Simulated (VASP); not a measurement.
# GaAs: single point with PBE

The system is GaAs.

```
Ga As
1.0
     7.35179    0.00000    0.00000
     0.00000    4.02061    0.00000
     0.00000    0.00000    6.11362
Ga As
4 4
Direct
  0.18989 0.75000 0.62009
  0.68989 0.75000 0.87991
  0.31011 0.25000 0.12009
  0.81011 0.25000 0.37991
  0.04083 0.75000 0.22893
  0.54083 0.75000 0.27107
  0.45917 0.25000 0.72893
  0.95917 0.25000 0.77107
```

The cell was generated, and may not be a known phase.

| Property | Result |
| --- | --- |
| Program | VASP 6.6.1 |
| Task | single point |
| Functional | PBE |
| Potentials or basis | VASP PAW PBE potentials, release 64 (Ga_d, As) |
| Cutoff | 520 eV |
| k mesh | 4 × 4 × 4 |
| Occupations | gaussian, width 0.1 eV |
| Spin | no spin polarisation |

| Property | Result |
| --- | --- |
| Pressure | -5.2 GPa |
| Largest force | 0.594 eV/Å |
| Band gap on the k mesh | zero (bands 36 and 37 overlap by 1.15 eV) |

Forces on the atoms (eV/Å):
```
Ga   0.159  0.000  0.012
Ga   0.159  0.000 -0.012
Ga  -0.159  0.000  0.012
Ga  -0.159  0.000 -0.012
As   0.592  0.000 -0.051
As   0.592  0.000  0.051
As  -0.592  0.000 -0.051
As  -0.592  0.000  0.051
```

Stress tensor (GPa, compression positive):
```
-6.31  0.00  0.00
 0.00 -6.91  0.00
 0.00  0.00 -2.45
```

Levels at points of the mesh, in eV from the Fermi level:
```
           k point  band 33  band 34  band 35  band 36  band 37  band 38  band 39  band 40
(0.00, 0.00, 0.00)    -0.44    -0.14     0.19     0.47     0.58     0.94     2.01     2.02
(0.50, 0.00, 0.00)    -0.71    -0.71     0.34     0.34     0.82     0.82     1.68     1.68
(0.00, 0.50, 0.00)    -1.85    -1.85    -1.28    -1.28     0.67     0.67     1.05     1.05
(0.50, 0.50, 0.00)    -2.15    -2.15    -2.15    -2.15     0.89     0.89     0.89     0.89
(0.00, 0.00, 0.50)    -0.69    -0.69    -0.28    -0.28     0.19     0.19     2.00     2.00
(0.50, 0.00, 0.50)    -0.87    -0.87    -0.74    -0.74     1.18     1.18     1.33     1.33
(0.00, 0.50, 0.50)    -0.79    -0.79     0.60     0.60     0.79     0.79     2.05     2.05
(0.50, 0.50, 0.50)    -0.95    -0.95    -0.95    -0.95     0.08     0.08     0.08     0.08
```

Wall time 7 min on 1 thread of Intel Xeon 8259CL, on a shared host, peak memory 0.37 GiB.

Caveat: the k points lie up to 0.39 Å⁻¹ apart, too coarse for converged energies and pressures of a metal.
